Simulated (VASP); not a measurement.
Input of a VASP 6.6.1 run:

File INCAR:

```
ALGO = Normal
EDIFF = 1E-6
ENCUT = 520
GGA = PS
ISIF = 2
ISMEAR = 0
LASPH = T
LCHARG = F
LREAL = Auto
LWAVE = F
NBANDS = 60
NELM = 100
PREC = Accurate
SIGMA = 0.02
```

Contents of KPOINTS:

```
k-points
0
Gamma
  2 2 1
```

POSCAR

```
C19O2
1.0
    7.3980000000      0.0000000000      0.0000000000
   -3.6990000000      6.4068560000      0.0000000000
    0.0000000000      0.0000000000     13.0000000000
C O
19 2
Direct
    0.0000362655     -0.0163492047      0.0624004615
    0.2241418323      0.0950836104      0.0623495385
    0.0000327670      0.3170274156      0.0624170769
    0.2241421846      0.4284279216      0.0623313846
    0.0000349013      0.6503539333      0.0624060769
    0.2241282017      0.7617670820      0.0623364615
    0.3333379048     -0.0163390593      0.0622720769
    0.5573849915      0.0950581689      0.0621739231
    0.3333365929      0.3169894875      0.0623188462
    0.5574003031      0.4283937395      0.0623198462
    0.3333265091      0.6503283358      0.0622860769
    0.5574031606      0.7617219741      0.0622161538
    0.6665796144     -0.0163760509      0.0621432308
    0.8907165085      0.0950391268      0.0623553077
    0.6665994760      0.3169618609      0.0622958462
    0.8907272210      0.4284079430      0.0624065385
    0.6666222317      0.6502955584      0.0623213846
    0.8907345664      0.7617113605      0.0623756923
    0.9014515820      0.1597231154      0.3303008462
    0.7212217520      0.0931358532      0.3284761538
    1.0816562813      0.2263125627      0.3325744615
```

Potentials or basis: VASP PAW PBE potentials, release 64 (C, O).

The run is started by

```sh
$ cat potpaw_PBE.64/C/POTCAR potpaw_PBE.64/O/POTCAR > POTCAR
$ mpirun -np 1 vasp_std > vasp.out
```

(1) Estimate the largest force.

(2) Estimate the band gap on the k mesh.

Results:

(1) 0.707 eV/Å.

(2) 0.16 eV, direct.

Caveat: the k points lie up to 0.49 Å⁻¹ apart; the PAW data sets were made with another functional, which shifts forces and pressure a little.

Time and hardware: the PBEsol single point behind this (21 atoms in its input) took 3.3 min of wall time on one MPI rank of Intel Xeon Platinum 8488C (Sapphire Rapids). The host was shared with other jobs.
